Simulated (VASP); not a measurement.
# ZrSe2 in VASP: further runs

ZrSe2 is run at these levels: PBE, LDA; tasks: single point.

Program: VASP 6.6.1. These are calculated values, not measurements. Logs are shortened: lines on timing, memory, paths and dates and some standing lists are left out, and cuts for length are marked.

## (1) The cell of the first run

The cell holds a slab with vacuum, 3 atoms: a = 3.755 Å, b = 3.755 Å, c = 26.375 Å, α = 90.00°, β = 90.00°, γ = 120.00°.

## (2) Single point, PBE

INCAR reads:

```
SYSTEM = ZrSe2
ALGO = Normal ; DIPOL = 0.5 0.5 0.500
EDIFF = 1E-6 ; ENCUT = 400
GGA = PE ; GGA_COMPAT = .FALSE.
IDIPOL = 3 ; ISIF = 2
ISMEAR = 0 ; LASPH = .TRUE.
LCHARG = .FALSE. ; LDIPOL = .TRUE.
LREAL = .FALSE. ; LWAVE = .FALSE.
NBANDS = 19 ; NELM = 120
NELMDL = -8 ; PREC = Accurate
SIGMA = 0.02
```

KPOINTS reads:

```
k-points
0
G
  12 12 1
  0 0 0
```

POSCAR reads:

```
ZrSe2
1.0
    3.7545793220      0.0000000000      0.0000000000
   -1.8772896610      3.2515610730      0.0000000000
    0.0000000000      0.0000000000     26.3752657520
Se Zr
2 1
Direct
    0.6666666667      0.3333333333      0.4395715496
    0.3333333333      0.6666666667      0.5604284504
    0.0000000000      0.0000000000      0.5000000000
```

Potentials or basis: VASP PAW PBE potentials, release 64 (Se, Zr_sv).

Command:

```console
$ cat potpaw_PBE.64/Se/POTCAR potpaw_PBE.64/Zr_sv/POTCAR > POTCAR
$ mpirun -np 1 vasp_std > vasp.out
```

OUTCAR:

```text
SYSTEM = ZrSe2
   EDIFF = 1E-6
   ENCUT = 400
   GGA = PE
   ISIF = 2
   ISMEAR = 0
   LASPH = .TRUE.
   LREAL = .FALSE.
   NELM = 120
   NELMDL = -8
   PREC = Accurate

 ion  position               nearest neighbor table
   1  0.667  0.333  0.440-   3 2.69   3 2.69   3 2.69
   2  0.333  0.667  0.560-   3 2.69   3 2.69   3 2.69
   3  0.000  0.000  0.500-   1 2.69   2 2.69   2 2.69   1 2.69   1 2.69   2 2.69

  LATTYP: Found a hexagonal cell.
 ALAT       =     3.7545793220
 C/A-ratio  =     7.0248258167

  Lattice vectors:

 A1 = (   3.7545793220,   0.0000000000,   0.0000000000)
 A2 = (  -1.8772896610,   3.2515610730,   0.0000000000)
 A3 = (   0.0000000000,   0.0000000000,  26.3752657520)

Analysis of symmetry for initial positions (statically):
=====================================================================
 Subroutine PRICEL returns:
 Original cell was already a primitive cell.

 Routine SETGRP: Setting up the symmetry group for a
 hexagonal supercell.

 Subroutine GETGRP returns: Found 12 space group operations
 (whereof 12 operations were pure point group operations)
 out of a pool of 24 trial point group operations.

The static configuration has the point symmetry D_3d.

Analysis of symmetry for dynamics (positions and initial velocities):
=====================================================================
 Subroutine PRICEL returns:
 Original cell was already a primitive cell.

 Routine SETGRP: Setting up the symmetry group for a
 hexagonal supercell.

 Subroutine GETGRP returns: Found 12 space group operations
 (whereof 12 operations were pure point group operations)
 out of a pool of 24 trial point group operations.

The dynamic configuration has the point symmetry D_3d.

 Subroutine INISYM returns: Found 12 space group operations
 (whereof 12 operations are pure point group operations),
 and found     1 'primitive' translations

----------------------------------------------------------------------------------------

                                     Primitive cell

  volume of cell :     321.9957

  direct lattice vectors                    reciprocal lattice vectors
     3.754579322  0.000000000  0.000000000     0.266341423  0.153772292  0.000000000
    -1.877289661  3.251561073  0.000000000     0.000000000  0.307544585  0.000000000
     0.000000000  0.000000000 26.375265752     0.000000000  0.000000000  0.037914310

  length of vectors
     3.754579322  3.754579322 26.375265752     0.307544585  0.307544585  0.037914310

  position of ions in fractional coordinates (direct lattice)
     0.666666667  0.333333333  0.439571550
     0.333333333  0.666666667  0.560428450
     0.000000000  0.000000000  0.500000000

  ion indices of the primitive-cell ions
   primitive index   ion index
                 1           1
                 2           2
                 3           3

----------------------------------------------------------------------------------------

 KPOINTS: k-points

Automatic generation of k-mesh.
 Grid dimensions read from file:
 generate k-points for:   12   12    1

 Generating k-lattice:

  Cartesian coordinates                     Fractional coordinates (reciprocal lattice)
     0.022195119  0.012814358  0.000000000     0.083333333 -0.000000000  0.000000000
     0.000000000  0.025628715  0.000000000     0.000000000  0.083333333  0.000000000
     0.000000000  0.000000000  0.037914310     0.000000000  0.000000000  1.000000000

  Length of vectors
     0.025628715  0.025628715  0.037914310

  Shift w.r.t. Gamma in fractional coordinates (k-lattice)
     0.000000000  0.000000000  0.000000000

 Subroutine IBZKPT returns following result:
 ===========================================

 Found     19 irreducible k-points:

 Following reciprocal coordinates:
            Coordinates               Weight
  0.000000  0.000000  0.000000      1.000000
  0.083333  0.000000  0.000000      6.000000
  0.166667  0.000000  0.000000      6.000000
  0.250000  0.000000  0.000000      6.000000
  0.333333  0.000000  0.000000      6.000000
  0.416667  0.000000  0.000000      6.000000
[... 11 lines left out ...]
  0.333333  0.250000  0.000000     12.000000
  0.333333  0.333333  0.000000      2.000000
   k-points           NKPTS =     19   k-points in BZ     NKDIM =     19   number of bands    NBANDS=     19
   number of dos      NEDOS =    301   number of ions     NIONS =      3
   total plane-waves  NPLWV = 103680
   dimension x,y,z NGX =    24 NGY =   24 NGZ =  180
   dimension x,y,z NGXF=    48 NGYF=   48 NGZF=  360
   ions per type =               2   1
   NGX,Y,Z   is equivalent  to a cutoff of  10.63, 10.63, 11.35 a.u.
   NGXF,Y,Z  is equivalent  to a cutoff of  21.25, 21.25, 22.69 a.u.
 SYSTEM =  ZrSe2
   PREC   = accura    normal or accurate (medium, high low for compatibility)
   ISTART =      0    job   : 0-new  1-cont  2-samecut
   ICHARG =      2    charge: 1-file 2-atom 10-const
   ISPIN  =      1    spin polarized calculation?
   LNONCOLLINEAR =      F non collinear calculations
   LSORBIT =      F    spin-orbit coupling
   LASPH  =      T    aspherical Exc in radial PAW
   ENCUT  =  400.0 eV  29.40 Ry    5.42 a.u.   6.12  6.12 43.01*2*pi/ulx,y,z
   NELM   =    120;   NELMIN=  2; NELMDL= -8     # of ELM steps
   EDIFF  = 0.1E-05   stopping-criterion for ELM
   LREAL  =      F    real-space projection
   EDIFFG = 0.1E-04   stopping-criterion for IOM
   NSW    =      0    number of steps for IOM
   IBRION =     -1    ionic relax: 0-MD 1-quasi-New 2-CG
   NFREE  =      0    steps in history (QN), initial steepest desc. (CG)
   ISIF   =      2    stress and relaxation
   ISYM   =      2    0-nonsym 1-usesym 2-fastsym
   POTIM  = 0.5000    time-step for ionic-motion
   TEBEG  =    0.0;   TEEND  =   0.0 temperature during run
   PSTRESS=    0.0 pullay stress
   NELECT =      24.0000    total number of electrons
   NUPDOWN=      -1.0000    fix difference up-down
   EMIN   =  10.00;   EMAX   =-10.00  energy-range for DOS
   EFERMI =   0.00;   METHOD = LEGACY
   ISMEAR =     0;   SIGMA  =   0.02  broadening in eV -4-tet -1-fermi 0-gaus
   EFERMI_NEDOS =   21; number of points for ismear=-14 and -15
   IALGO  =     38    algorithm
   IMIX   =      4    mixing-type and parameters
     AMIX     =   0.40;   BMIX     =  1.00
     AMIX_MAG =   1.60;   BMIX_MAG =  1.00
  volume/ion in A,a.u.               =     107.33       724.31
  Fermi-wavevector in a.u.,A,eV,Ry     =   0.688962  1.301949  6.458258  0.474669
  Thomas-Fermi vector in A             =   1.769911
   LORBIT       =      0    0 simple, 1 ext, 2 COOP (PROOUT), +10 PAW based schemes
   GGA     = PE    functional components
   LHFCALC =     F    Hartree Fock is set to
   AEXX    =    0.0000 exact exchange contribution
   IVDW    =     0    specifies the selected vdW correction
   LEPSILON=     F    determine dielectric tensor
   LRPA    =     F    only Hartree local field effects (RPA)
 non-spin polarized calculation
 Gauss-broadening in eV      SIGMA  =   0.02
  energy-cutoff  :      400.00
  volume of cell :      322.00
 maximum number of plane-waves:      5894
   NGX = 13   NGY = 13   NGZ = 87

 number of electron      24.0000002 magnetization

 dipolmoment           0.000000      0.000000     -0.000000 electrons x Angstroem

 Free energy of the ion-electron system (eV)
  ---------------------------------------------------
  ext. energy  EPLUGINS =         0.00000000
  ---------------------------------------------------
  free energy    TOTEN  =       -19.58417807 eV

  energy without entropy =      -19.58417807  energy(sigma->0) =      -19.58417807

 E-fermi :  -2.9266     XC(G=0):  -2.6407

 val. band max:       -3.1773957542   @ k =   0.0000   0.0000   0.0000
 cond. band min:      -2.7987889697   @ k =   0.5000   0.0000   0.0000
 fundamental gap:      0.3786067845
 Fermi energy:        -2.9265886559

 k-point     1 :       0.0000    0.0000    0.0000
  band No.  band energies     occupation
      1     -52.6235      2.00000
      2     -30.6712      2.00000
      3     -30.5561      2.00000
      4     -30.5561      2.00000
      5     -16.2167      2.00000
      6     -15.3318      2.00000
[... 11 lines left out ...]
     18       1.3071      0.00000
     19       1.9940      0.00000

 k-point     2 :       0.0833    0.0000    0.0000
  band No.  band energies     occupation
      1     -52.6226      2.00000
      2     -30.6680      2.00000
      3     -30.5698      2.00000
      4     -30.5591      2.00000
      5     -16.1536      2.00000
      6     -15.3280      2.00000
[... 11 lines left out ...]
     18       1.5716      0.00000
     19       2.1212      0.00000

 k-point     3 :       0.1667    0.0000    0.0000
  band No.  band energies     occupation
      1     -52.6201      2.00000
      2     -30.6594      2.00000
      3     -30.6068      2.00000
      4     -30.5671      2.00000
      5     -15.9773      2.00000
      6     -15.3165      2.00000
[... 11 lines left out ...]
     18       2.1205      0.00000
     19       2.4634      0.00000

 k-point     4 :       0.2500    0.0000    0.0000
  band No.  band energies     occupation
      1     -52.6167      2.00000
      2     -30.6588      2.00000
      3     -30.6455      2.00000
      4     -30.5780      2.00000
      5     -15.7301      2.00000
      6     -15.2926      2.00000
[... 11 lines left out ...]
     18       2.6707      0.00000
     19       2.9542      0.00000

 k-point     5 :       0.3333    0.0000    0.0000
  band No.  band energies     occupation
      1     -52.6132      2.00000
      2     -30.7070      2.00000
      3     -30.6346      2.00000
      4     -30.5889      2.00000
      5     -15.5043      2.00000
      6     -15.2261      2.00000
[... 11 lines left out ...]
     18       2.8148      0.00000
     19       3.5326      0.00000

 k-point     6 :       0.4167    0.0000    0.0000
  band No.  band energies     occupation
      1     -52.6107      2.00000
      2     -30.7428      2.00000
      3     -30.6259      2.00000
      4     -30.5968      2.00000
      5     -15.4097      2.00000
      6     -15.0888      2.00000
[... 11 lines left out ...]
     18       2.4066      0.00000
     19       2.9618      0.00000

 k-point     7 :       0.5000    0.0000    0.0000
  band No.  band energies     occupation
      1     -52.6098      2.00000
      2     -30.7558      2.00000
      3     -30.6226      2.00000
      4     -30.5997      2.00000
      5     -15.3923      2.00000
      6     -15.0166      2.00000
[... 11 lines left out ...]
     18       2.2053      0.00000
     19       2.8056      0.00000

 k-point     8 :       0.0833    0.0833    0.0000
  band No.  band energies     occupation
      1     -52.6209      2.00000
      2     -30.6621      2.00000
      3     -30.5945      2.00000
      4     -30.5653      2.00000
      5     -16.0336      2.00000
      6     -15.3206      2.00000
[... 146 lines left out ...]
 k-point    15 :       0.3333    0.1667    0.0000
  band No.  band energies     occupation
      1     -52.6098      2.00000
      2     -30.7296      2.00000
      3     -30.6281      2.00000
      4     -30.6213      2.00000
      5     -15.3037      2.00000
      6     -15.1156      2.00000
[... 11 lines left out ...]
     18       3.3525      0.00000
     19       3.6933      0.00000

 k-point    16 :       0.4167    0.1667    0.0000
  band No.  band energies     occupation
      1     -52.6090      2.00000
      2     -30.7382      2.00000
      3     -30.6318      2.00000
      4     -30.6202      2.00000
      5     -15.2935      2.00000
      6     -15.0485      2.00000
[... 11 lines left out ...]
     18       3.2387      0.00000
     19       3.5514      0.00000

 k-point    17 :       0.2500    0.2500    0.0000
  band No.  band energies     occupation
      1     -52.6098      2.00000
      2     -30.7169      2.00000
      3     -30.6404      2.00000
      4     -30.6221      2.00000
      5     -15.2219      2.00000
      6     -15.2009      2.00000
[... 11 lines left out ...]
     18       3.9226      0.00000
     19       3.9337      0.00000

 k-point    18 :       0.3333    0.2500    0.0000
  band No.  band energies     occupation
      1     -52.6085      2.00000
      2     -30.7184      2.00000
      3     -30.6600      2.00000
      4     -30.6187      2.00000
      5     -15.2043      2.00000
      6     -15.0991      2.00000
[... 11 lines left out ...]
     18       3.9498      0.00000
     19       4.0758      0.00000

 k-point    19 :       0.3333    0.3333    0.0000
  band No.  band energies     occupation
      1     -52.6080      2.00000
      2     -30.6932      2.00000
      3     -30.6932      2.00000
      4     -30.6173      2.00000
      5     -15.1304      2.00000
      6     -15.1304      2.00000
[... 11 lines left out ...]
     18       4.0743      0.00000
     19       4.6888      0.00000

------------------------ aborting loop because EDIFF is reached ----------------------------------------

 vacuum level on the upper side and lower side of the slab       (xc-potential included)        -0.008        -0.008

  FORCE on cell =-STRESS in cart. coord.  units (eV):
  Direction    XX          YY          ZZ          XY          YZ          ZX
  --------------------------------------------------------------------------------------
  -------------------------------------------------------------------------------------
  Total        0.8782248      0.8782248      0.2850518      0.0000000      0.0000000      0.0000000
  in kB        4.3698471      4.3698471      1.4183531      0.0000000      0.0000000      0.0000000
  external PRESSURE =       3.3860158 kB  Pullay stress =       0.0000000 kB

 VOLUME and BASIS-vectors are now :
 -----------------------------------------------------------------------------
  energy-cutoff  :      400.00
  volume of cell :      322.00
      direct lattice vectors                 reciprocal lattice vectors
     3.754579322  0.000000000  0.000000000     0.266341423  0.153772292  0.000000000
    -1.877289661  3.251561073  0.000000000     0.000000000  0.307544585  0.000000000
     0.000000000  0.000000000 26.375265752     0.000000000  0.000000000  0.037914310

 POSITION                                       TOTAL-FORCE (eV/Angst)
 -----------------------------------------------------------------------------------
      1.87729      1.08385     11.59382         0.000000     -0.000000     -0.103594
     -0.00000      2.16771     14.78145        -0.000000      0.000000      0.103594
      0.00000      0.00000     13.18763         0.000000      0.000000      0.000000
 -----------------------------------------------------------------------------------
    total drift:                                0.000000      0.000000      0.000000

  FREE ENERGIE OF THE ION-ELECTRON SYSTEM (eV)
  ---------------------------------------------------
  free  energy   TOTEN  =       -19.5841780651 eV

  energy  without entropy=      -19.5841780651  energy(sigma->0) =      -19.58417807

 vacuum level on the upper side and lower side of the slab         2.294         2.294
```

Wall time 3.2 min (1 thread of Intel Xeon 8481C, shared host); peak memory 0.34 GiB.

What came out:

```yaml
Free_energy: -19.5842 eV
Largest_force: 0.104 eV/Å
Band_gap_on_the_k_mesh: 0.38 eV (least direct gap 1.10 eV)
```

Forces on the atoms (eV/Å):
```
Se   0.000  0.000 -0.104
Se   0.000  0.000  0.104
Zr   0.000  0.000  0.000
```

Caveat: semilocal functionals underestimate gaps, and a narrow one can read as zero.

## (3) Single point, PBE

This run uses another cell than the first one.

INCAR reads:

```
ALGO = Normal
DIPOL = 0.5 0.5 0.500
EDIFF = 1E-6
ENCUT = 400
GGA = PE
GGA_COMPAT = F
IDIPOL = 3
ISIF = 2
ISMEAR = 0
LASPH = T
LCHARG = F
LDIPOL = T
LREAL = F
LWAVE = F
NBANDS = 19
NELM = 120
NELMDL = -8
PREC = Accurate
SIGMA = 0.02
```

KPOINTS reads:

```
k-points
0
Gamma
  12 12 1
```

POSCAR reads:

```
ZrSe2
1.0
    3.7991568850      0.0000000000      0.0000000000
   -1.8995784430      3.2901663760      0.0000000000
    0.0000000000      0.0000000000     26.3287396080
Se Zr
2 1
Direct
    0.6666666667      0.3333333333      0.4399065460
    0.3333333333      0.6666666667      0.5600934540
    0.0000000000      0.0000000000      0.5000000000
```

Potentials or basis: VASP PAW PBE potentials, release 64 (Se, Zr_sv).

Command:

```console
$ cat potpaw_PBE.64/Se/POTCAR potpaw_PBE.64/Zr_sv/POTCAR > POTCAR
$ mpirun -np 1 vasp_std > vasp.out
```

Run time: 4.3 min. Hardware: 1 thread of Intel Xeon 8481C, shared host; peak memory 0.39 GiB.

The run converged. Its results:

- Free energy: -19.5942 eV
- Largest force: 0.017 eV/Å
- Band gap on the k mesh: 0.50 eV (least direct gap 1.13 eV)

Forces on the atoms (eV/Å):
```
Se   0.000  0.000 -0.017
Se   0.000  0.000  0.017
Zr   0.000  0.000  0.000
```

Levels at points of the mesh, in eV from the valence-band top:
```tsv
k point	band 10	band 11	band 12	band 13	band 14	band 15
(0.00, 0.00, 0.00)	-1.11	0.00	0.00	1.13	1.13	1.72
(0.50, 0.00, 0.00)	-2.42	-1.47	-1.05	0.50	2.59	2.94
```

Caveat: semilocal functionals underestimate gaps, and a narrow one can read as zero.

## (4) Single point, LDA

This run uses another cell than the first one.

INCAR reads:

```
  ALGO = Normal
  DIPOL = 0.5 0.5 0.500
  EDIFF = 1E-6
  ENCUT = 400
  GGA = CA
  GGA_COMPAT = F
  IDIPOL = 3
  ISIF = 2
  ISMEAR = 0
  LASPH = T
  LCHARG = T
  LDIPOL = T
  LELF = T
  LREAL = F
  LVACPOTAV = T
  LVHAR = T
  LWAVE = F
  NBANDS = 19
  NELM = 120
  NELMDL = -8
  PREC = Accurate
  SIGMA = 0.02
```

KPOINTS is that of step 3.

POSCAR reads:

```
ZrSe2
1.0
    3.7088488230      0.0000000000      0.0000000000
   -1.8544244120      3.2119572990      0.0000000000
    0.0000000000      0.0000000000     26.2736661160
Se Zr
2 1
Direct
    0.6666666667      0.3333333333      0.4403046182
    0.3333333333      0.6666666667      0.5596953818
    0.0000000000      0.0000000000      0.5000000000
```

Potentials or basis: VASP PAW LDA potentials, release 64 (Se, Zr_sv).

Command:

```console
$ cat potpaw_LDA.64/Se/POTCAR potpaw_LDA.64/Zr_sv/POTCAR > POTCAR
$ mpirun -np 1 vasp_std > vasp.out
```

Run time: 65 s. Hardware: 1 thread of Intel Xeon (Emerald Rapids), shared host; peak memory 0.28 GiB.

It converged, with:

```
Free energy                            : -21.4756 eV
Largest force                          : 0.039 eV/Å
Band gap on the k mesh                 : 0.26 eV (least direct gap 1.00 eV)
Ionisation potential of the upper face : 5.66 eV
```

Forces in eV/Å, atoms in the order of the input:
```
Se   0.000  0.000 -0.039
Se   0.000  0.000  0.039
Zr   0.000  0.000  0.000
```

Levels at points of the mesh, in eV from the valence-band top:
```
           k point  band 9  band 10  band 11  band 12  band 13  band 14  band 15  band 16
(0.00, 0.00, 0.00)   -2.67    -1.36     0.00     0.00     1.00     1.00     1.57     4.51
(0.50, 0.00, 0.00)   -2.80    -2.63    -1.64    -1.10     0.26     2.66     3.07     4.95
```

Caveat: semilocal functionals underestimate gaps, and a narrow one can read as zero.

## (5) Summary

| level | potentials or basis | cell | gap on the mesh (eV) | largest force (eV/Å) |
| --- | --- | --- | --- | --- |
| PBE | VASP PAW PBE potentials, release 64 (Se, Zr_sv) | a = 3.755, b = 3.755, c = 26.375 Å, angles 90.0, 90.0, 120.0°, 3 atoms, atomic positions A | 0.38 | 0.10 |
| PBE | VASP PAW PBE potentials, release 64 (Se, Zr_sv) | a = 3.799, b = 3.799, c = 26.329 Å, angles 90.0, 90.0, 120.0°, 3 atoms, atomic positions B | 0.50 | 0.02 |
| LDA | VASP PAW LDA potentials, release 64 (Se, Zr_sv) | a = 3.709, b = 3.709, c = 26.274 Å, angles 90.0, 90.0, 120.0°, 3 atoms, atomic positions C | 0.26 | 0.04 |

Alike in all rows: task single point; no spin polarisation; k mesh 12 × 12 × 1; cutoff (eV) 400; smearing gaussian 0.02 eV.

Caveats: semilocal functionals underestimate gaps, and a narrow one can read as zero.

Absolute energies hang on the potentials; compare differences alone.
